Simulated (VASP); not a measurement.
Here is a VASP 6.6.1 calculation.

POSCAR

```
ZrO2
1.0
    3.6010285391      0.0000000000      0.0000000000
    0.0000000000      3.6010285391      0.0000000000
    0.0000000000      0.0000000000      5.2271598144
Zr O
2 4
Direct
    0.0000000000      0.0000000000      0.0000000000
    0.5000000000      0.5000000000      0.5000000000
    0.0000000000      0.5000000000      0.3030284338
    0.0000000000      0.5000000000      0.8030284338
    0.5000000000      0.0000000000      0.6969715662
    0.5000000000      0.0000000000      0.1969715662
```

INCAR.step1

```
PREC = Accurate
ENCUT = 520
EDIFF = 1E-5
ISMEAR = 0
SIGMA = 0.01
LREAL = F
LASPH = T
NELM = 120
ALGO = Normal
ISIF = 2
LWAVE = T
LCHARG = F
GGA = PE
NBANDS = 33
GGA_COMPAT = F
KPAR = 4
```

File INCAR.step2:

```
PREC = Accurate
ENCUT = 520
EDIFF = 1E-6
ISMEAR = 0
SIGMA = 0.01
LREAL = F
LASPH = T
NELM = 120
ALGO = Normal
ISIF = 2
LWAVE = F
LCHARG = F
GGA = PE
LHFCALC = T
HFSCREEN = 0.2079
PRECFOCK = Normal
ISTART = 1
NBANDS = 33
GGA_COMPAT = F
KPAR = 4
```

KPOINTS

```
regular mesh
0
Gamma
  4 4 4
```

Potentials or basis: VASP PAW PBE potentials, release 64 (Zr_sv, O).

Launch:

```sh
$ cat potpaw_PBE.64/Zr_sv/POTCAR potpaw_PBE.64/O/POTCAR > POTCAR
$ cp INCAR.step1 INCAR
$ mpirun -np 4 vasp_std > vasp.out
$ cp INCAR.step2 INCAR
$ mpirun -np 4 vasp_std > vasp.out
```

Question: Predict the band gap on the k mesh.

Answer: 5.70 eV (least direct gap 5.79 eV).

Question: Estimate the pressure.

Answer: -2.1 GPa.

Forces on the atoms (eV/Å):
```
Zr   0.000  0.000  0.000
Zr   0.000  0.000  0.000
O    0.000  0.000  0.015
O    0.000  0.000  0.015
O    0.000  0.000 -0.015
O    0.000  0.000 -0.015
```

Caveat: the k points lie up to 0.44 Å⁻¹ apart; the PAW data sets were made with another functional, which shifts forces and pressure a little. A k mesh can miss the band edges.

Time and hardware: a run of the HSE06 single point behind this (6 atoms in its input) took 48 min of wall time on 4 MPI ranks of Intel Xeon Platinum 8259CL (Skylake/Cascade Lake). The host was shared, so the time is rough.
